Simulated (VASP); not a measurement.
## Co: single point with PBE+D3(BJ)

Co:

```
CELL_PARAMETERS angstrom
2.47361 0.00000 0.00000
-1.23681 2.14221 0.00000
0.00000 0.00000 7.99979
ATOMIC_POSITIONS crystal
Co 0.66667 0.33333 0.75000
Co 0.00000 0.00000 0.50000
Co 0.33333 0.66667 0.25000
Co 0.00000 0.00000 0.00000
```

```yaml
Program: VASP 6.6.1
Task: single point
Functional: PBE
Dispersion: D3(BJ)
Potentials_or_basis: VASP PAW PBE potentials, release 64 (Co)
Cutoff: 600 eV
k_mesh: 12 × 12 × 4
Occupations: fermi-dirac, width 0.05 eV
Spin: collinear spin, ferromagnetic start
Starting_moments: "[2.0, 2.0, 2.0, 2.0] μB"
```

```json
{
  "Pressure": "-1.1 GPa",
  "Net moment": "6.54 μB per cell",
  "Site moments": "Co +1.66, +1.64 (each value once) μB",
  "Valence electrons inside the program's atomic spheres": "Co 8.32",
  "Dispersion energy per atom": "-0.427 eV"
}
```

Stress tensor (GPa, compression positive):
```
-1.04  0.00  0.00
 0.00 -1.04  0.00
 0.00  0.00 -1.11
```

Levels at points of the mesh, in eV from the Fermi level:
Spin up:
| k point | band 18 | band 19 | band 20 | band 21 | band 22 | band 23 | band 24 | band 25 | band 26 | band 27 |
| --- | --- | --- | --- | --- | --- | --- | --- | --- | --- | --- |
| (0.00, 0.00, 0.00) | -1.52 | -1.52 | -1.18 | -1.18 | -0.77 | -0.77 | -0.16 | 6.51 | 15.23 | 15.24 |
| (0.50, 0.00, 0.00) | -0.56 | -0.53 | -0.51 | 0.25 | 1.38 | 2.50 | 3.14 | 7.10 | 7.12 | 10.59 |
| (0.00, 0.00, 0.50) | -1.67 | -1.67 | -1.67 | -0.95 | -0.95 | -0.95 | -0.95 | 9.58 | 9.58 | 21.35 |
| (0.50, 0.00, 0.50) | -0.71 | -0.57 | -0.57 | 1.25 | 1.25 | 2.83 | 2.83 | 7.46 | 7.46 | 9.45 |
Spin down:
| k point | band 11 | band 12 | band 13 | band 14 | band 15 | band 16 | band 17 | band 18 |
| --- | --- | --- | --- | --- | --- | --- | --- | --- |
| (0.00, 0.00, 0.00) | -1.08 | -0.85 | -0.85 | -0.81 | -0.81 | -0.19 | 0.04 | 0.04 |
| (0.50, 0.00, 0.00) | -0.78 | -0.13 | -0.09 | 0.51 | 1.19 | 1.23 | 1.25 | 1.26 |
| (0.00, 0.00, 0.50) | -1.07 | -1.07 | -0.97 | -0.97 | -0.97 | -0.97 | 0.23 | 0.23 |
| (0.50, 0.00, 0.50) | -0.86 | -0.86 | -0.23 | -0.23 | 0.84 | 0.84 | 1.21 | 1.21 |

Wall time 4.7 min on 1 thread of Oxide Virtual Turin-like Processor, with other jobs on the host, peak memory 0.24 GiB.
